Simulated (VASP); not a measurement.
Crystal: Zr2Cl.

```
CELL_PARAMETERS angstrom
4.08200 0.00000 0.00000
0.00000 4.08200 0.00000
0.00000 0.00000 6.35993
ATOMIC_POSITIONS crystal
Zr 0.50000 0.50000 0.00000
Zr 0.00000 0.00000 0.00000
Zr 0.50000 0.00000 0.29996
Zr 0.00000 0.50000 0.70004
Cl 0.50000 0.00000 0.71301
Cl 0.00000 0.50000 0.28699
```

The cell was generated, and may not be a known phase.

```yaml
Program: VASP 6.6.1
Task: relaxation of cell and atoms
Functional: PBE
Potentials_or_basis: VASP PAW PBE potentials, release 64 (Zr_sv, Cl)
Cutoff: 600 eV
k_mesh: 4 × 4 × 4
Occupations: gaussian, width 0.1 eV
Spin: no spin polarisation
```

At the start: pressure 24.5 GPa; volume 17.66 Å³/atom.

How do energy, volume and symmetry change on relaxing?

Over 18 steps the energy falls by 563.2 meV/atom and the volume is 19.86 Å³/atom (+12.4 %); space group P4/nmm (No. 129, to 0.1 Å) before and after.

Step by step:
| step | energy change (eV) | largest force (eV/Å) | pressure (GPa) | volume (Å³) |
| --- | --- | --- | --- | --- |
| 1 | 0.0000 | 4.0515 | 24.45 | 105.97 |
| 2 | -1.7256 | 0.0885 | -9.87 | 152.55 |
| 3 | -2.4409 | 1.0200 | -2.43 | 133.27 |
| 4 | -2.4416 | 1.0642 | -2.10 | 132.68 |
| 5 | -2.6636 | 0.9467 | -1.85 | 129.03 |
| 6 | -2.9623 | 0.7601 | -0.43 | 121.77 |
| 7 | -2.4498 | 0.8986 | 10.55 | 107.15 |
| 8 | -3.0115 | 0.7494 | 0.42 | 119.37 |
| 9 | -3.0225 | 0.7620 | 1.41 | 117.25 |
| 10 | -3.1946 | 0.7952 | 0.13 | 118.32 |
| 11 | -3.2200 | 0.7413 | -0.28 | 118.87 |
| 12 | -3.3334 | 0.4374 | 0.33 | 118.17 |
| 13 | -3.3476 | 0.4685 | 0.88 | 117.79 |
| 14 | -3.3715 | 0.0509 | -1.20 | 120.93 |
| 15 | -3.3750 | 0.1467 | -0.69 | 120.04 |
| 16 | -3.3756 | 0.0987 | 0.84 | 118.04 |
| 17 | -3.3790 | 0.0492 | 0.09 | 119.00 |
| 18 | -3.3795 | 0.0287 | -0.05 | 119.15 |

Final structure:
```xyz
6
Lattice="4.0225 0.0000 0.0000 0.0000 4.0225 0.0000 0.0000 0.0000 7.3642" Properties=species:S:1:pos:R:3 pbc="T T T"
Zr    2.0112    2.0112    0.0000
Zr    0.0000    4.0225    0.0000
Zr    2.0112    0.0000    2.7292
Zr    4.0225    2.0112    4.6350
Cl    2.0112    0.0000    5.4487
Cl    4.0225    2.0112    1.9154
```

Caveat: the k points lie up to 0.39 Å⁻¹ apart in the final cell, too coarse for converged energies and pressures of a metal; a cell axis changed by over 15 % at a fixed basis, so the end point is rough.

The PBE cell relaxation behind this (6 atoms in its input) took 39 min (wall time) on one MPI rank of Intel Xeon Platinum 8259CL (Skylake/Cascade Lake). The command was `mpirun -np 1 vasp_std > vasp.out`. The host was shared, so the time is rough.
